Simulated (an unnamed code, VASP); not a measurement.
# One calculation of P, two programs

```xyz
4
Lattice="3.4804 0.0000 0.0000 -1.7402 3.0142 0.0000 0.0000 0.0000 11.2251" Properties=species:S:1:pos:R:3 pbc="T T T"
P     0.0000    0.0000    0.0000
P     0.0000    0.0000    5.6126
P     0.0000    2.0094    8.4188
P     1.7402    1.0047    2.8063
```

Alike in both runs: task relaxation of cell and atoms; functional PBE; k mesh 6 × 6 × 2; occupations gaussian, width 0.1 eV; no spin polarisation.

```csv
,VASP,unnamed code
version,VASP 6.6.1,unnamed code
potentials or method,"VASP PAW PBE potentials, release 64 (P), cutoff 600 eV","scalar-relativistic, plane waves, PAW"
valence electrons in the cell,20,20
```

```csv
,VASP,unnamed code,unnamed code less VASP
"gap on the k mesh at the Fermi level, each at its own relaxed structure (eV)",none,none,-
relaxed volume (Å³/atom),14.62,14.67,+0.047
relaxed length of the cell vector where the two differ most in proportion (Å),2.700,2.704,+0.0040
```

A gap of «none» marks a metal or a gap that the smearing closes.

Noted on VASP's run: the volume moved by over 15 %.
